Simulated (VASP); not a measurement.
A run of VASP 6.6.1:

The input INCAR:

```
SYSTEM = In
PREC = Accurate ; ENCUT = 400
EDIFF = 1E-6 ; ISMEAR = 0
SIGMA = 0.1 ; LREAL = .False.
LASPH = .True. ; NELM = 120
ALGO = Normal ; ISIF = 2
LWAVE = .False. ; LCHARG = .False.
GGA = PS ; NBANDS = 20
GGA_COMPAT = .False.
```

File KPOINTS:

```
Automatic mesh
0
Gamma
  12 12 4
  0 0 0
```

Contents of POSCAR:

```
In
1.0
    3.1355898063      0.0000000000      0.0000000000
   -1.5677949031      2.7155004281      0.0000000000
    0.0000000000      0.0000000000     14.1305132300
In
2
Direct
    0.6666666700      0.3333333300      0.2500000000
    0.3333333300      0.6666666700      0.7500000000
```

Potentials or basis: VASP PAW PBE potentials, release 64 (In_d).

The run is started by

```console
$ cat potpaw_PBE.64/In_d/POTCAR > POTCAR
$ mpirun -np 1 vasp_std > vasp.out
```

Hardware: 1 thread of Intel Xeon 8481C, on a shared host.

Q: How long does it take, and how much memory?

A: Wall time 73 s on 1 thread of Intel Xeon 8481C, with other jobs on the host, peak memory 0.23 GiB. Counts: scf iterations 15, k points 57.
